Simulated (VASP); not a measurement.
A run of VASP 6.6.1 is set up as follows.

Contents of INCAR:

```
PREC = Accurate
ENCUT = 520
EDIFF = 1E-6
ISMEAR = 0
SIGMA = 0.03
LREAL = Auto
LASPH = T
NELM = 120
ALGO = Normal
ISIF = 2
LWAVE = F
LCHARG = T
GGA = PE
IVDW = 12
LELF = T
LVHAR = T
NBANDS = 152
GGA_COMPAT = F
NELMDL = -8
```

The input KPOINTS:

```
regular mesh
0
Gamma
  1 1 1
```

Contents of POSCAR:

```
Si48H21CN
1.0
    7.6805940000      7.6805940000      0.0000000000
   -7.6805940000      7.6805940000      0.0000000000
    0.0000000000      0.0000000000     23.4276500000
Si H N C
48 21 1 1
Direct
   -0.3133758274      0.3143594753      0.4098963831
   -0.1846896217     -0.3188183101      0.4100188026
    0.0501388955     -0.0505802676      0.4294371394
    0.3187148025      0.1845734848      0.4096937593
   -0.0347197756     -0.4599118896      0.4386508250
    0.2083878539     -0.2080406151      0.4296952106
    0.4609649983      0.0363507041      0.4385015142
    0.5396059211     -0.5399411816      0.4393626762
   -0.1238464759      0.3897122410      0.3778382808
   -0.1154103446     -0.1291784203      0.3757870294
    0.1287881510      0.1150135654      0.3759773601
    0.3884794588      0.3756827922      0.3773613231
    0.1152337306     -0.3693272291      0.3770102422
    0.3701922013     -0.1147258923      0.3776952874
    0.6109234520      0.1251809430      0.3773160774
    0.6241581055     -0.3885203410      0.3777616620
   -0.0007280687      0.2508330736      0.3242439596
    0.0033302763     -0.2508708962      0.3119162187
    0.2507450596     -0.0040097159      0.3122507806
    0.4992320906      0.2498726010      0.3122097180
    0.2491702465     -0.4994126105      0.3248438064
    0.4994835686     -0.2490808003      0.3250885172
    0.7491212268      0.0007216890      0.3241154362
    0.7499149805     -0.4997418819      0.3125201631
   -0.1265684659      0.1266222378      0.2645608074
   -0.1234033461     -0.3756665175      0.2568099660
    0.1240479577     -0.1241936496      0.2554330460
    0.3749692407      0.1227515085      0.2568700659
    0.1268317268     -0.6264512875      0.2646463901
    0.3737805956     -0.3735872512      0.2650405824
    0.6262664711     -0.1269484496      0.2646473291
    0.6231918391     -0.6233056324      0.2564704953
   -0.2490158964      0.2490349054      0.2025504906
   -0.2511163850     -0.2488415610      0.2025384108
   -0.0038291309      0.0039202697      0.2024705423
    0.2487814745      0.2509770078      0.2025539053
    0.0035587091     -0.5033402364      0.2028165864
    0.2519850678     -0.2519697044      0.2022409845
    0.5032401791     -0.0035844233      0.2028302028
    0.4960100091     -0.4958921797      0.2026705197
   -0.1249999675      0.3750000325      0.1455079788
   -0.1250000325     -0.1250000325      0.1455079788
    0.1250000325      0.1250000325      0.1455079788
    0.3750000325      0.3750000325      0.1455079788
    0.1249999675     -0.3750000325      0.1455079788
    0.3750000325     -0.1249999675      0.1455079788
    0.6250000325      0.1250000325      0.1455079788
    0.6250000325     -0.3749999675      0.1455079788
   -0.0483719749      0.2983720400      0.1067119835
   -0.2016280251      0.4516279600      0.1067119835
   -0.0483720400     -0.2016280251      0.1067119835
   -0.2016280251     -0.0483720400      0.1067119835
    0.2016280251      0.0483720400      0.1067119835
    0.0483720400      0.2016280251      0.1067119835
    0.4516279600      0.2983719749      0.1067119835
    0.2983719749      0.4516279600      0.1067119835
    0.2016280251     -0.4516279600      0.1067119835
    0.0483719749     -0.2983720400      0.1067119835
    0.4516279600     -0.2016280251      0.1067119835
    0.2983720400     -0.0483719749      0.1067119835
    0.7016279600      0.0483719749      0.1067119835
    0.5483720400      0.2016280251      0.1067119835
    0.7016280251     -0.4516279600      0.1067119835
    0.5483719749     -0.2983720400      0.1067119835
    0.1663168890     -0.1135394606      0.5486914821
    0.2945326885     -0.3321648039      0.5019990481
    0.1100858215     -0.2640657090      0.5633240637
    0.2595233520     -0.2184064800      0.5870703634
    0.0092134150     -0.0103102052      0.4877631346
    0.2491899064     -0.2504532202      0.4984610919
    0.1929838369     -0.2107165800      0.5519099867
```

Potentials or basis: VASP PAW PBE potentials, release 64 (Si, H, N, C).

Command:

```console
$ cat potpaw_PBE.64/Si/POTCAR potpaw_PBE.64/H/POTCAR potpaw_PBE.64/N/POTCAR potpaw_PBE.64/C/POTCAR > POTCAR
$ mpirun -np 1 vasp_gam > vasp.out
```

(1) Estimate the largest force.

(2) Estimate the dispersion energy per atom.

## Answers

(1) 0.340 eV/Å.

(2) -0.180 eV.

Caveat: the k points lie up to 0.58 Å⁻¹ apart; there is no dipole correction, which matters where the two faces differ.

The PBE+D3(BJ) single point behind this (71 atoms in its input) took 23 min on one MPI rank of virtual AMD Turin. The host was shared with other jobs, which can slow a run.
